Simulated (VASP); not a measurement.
A run of VASP 6.6.1 is set up as follows.

Contents of POSCAR:

```
Cs
1.0
    1.9695032277     -2.4582588589      0.2077691360
    1.9695032277      2.4582588589      0.2077691360
   -1.3760384692      0.0000000000      2.8410772716
Cs
1
Direct
    0.0000000000      0.0000000000      0.5000000000
```

INCAR.step1

```
SYSTEM = Cs
  PREC = Accurate
  ENCUT = 520
  ISMEAR = -1
  SIGMA = 0.05
  LREAL = .FALSE.
  LASPH = .TRUE.
  NELM = 60
  NBANDS = 10
  GGA = PE
  ALGO = Normal
  EDIFF = 1E-4
  LWAVE = .TRUE.
  LCHARG = .FALSE.
```

Contents of INCAR.step2:

```
SYSTEM = Cs
  PREC = Accurate
  ENCUT = 520
  EDIFF = 1E-6
  ISMEAR = -1
  SIGMA = 0.05
  LREAL = .FALSE.
  LASPH = .TRUE.
  NELM = 60
  ALGO = Normal
  ISIF = 2
  LWAVE = .FALSE.
  LCHARG = .TRUE.
  METAGGA = R2SCAN
  LMIXTAU = .TRUE.
  LELF = .TRUE.
  LVHAR = .TRUE.
  NBANDS = 10
  ISTART = 1
```

File KPOINTS:

```
regular mesh
0
G
  6 6 6
  0 0 0
```

Potentials or basis: VASP PAW PBE potentials, release 64 (Cs_sv).

Launch:

```console
$ cat potpaw_PBE.64/Cs_sv/POTCAR > POTCAR
$ cp INCAR.step1 INCAR
$ mpirun -np 1 vasp_std > vasp.out
$ cp INCAR.step2 INCAR
$ mpirun -np 1 vasp_std > vasp.out
```

Problem. Predict the pressure.

Solution. 21.2 GPa.

Problem. Predict the band gap on the k mesh.

Solution. Zero (an odd number of electrons rules out a gap without spin polarisation).

Stress tensor (GPa, compression positive):
```
21.17  0.00 -0.19
 0.00 21.32  0.00
-0.19  0.00 21.07
```

Caveat: the cell stands under pressure; the PAW data sets were made with another functional, which shifts forces and pressure a little; spin-orbit coupling is left out, which moves the levels of the heavy elements.

Time and hardware: the r2SCAN single point behind this took 48 s (wall time) on one MPI rank of AMD EPYC 7R13 (Zen 3). The host was shared with other jobs, which can slow a run.
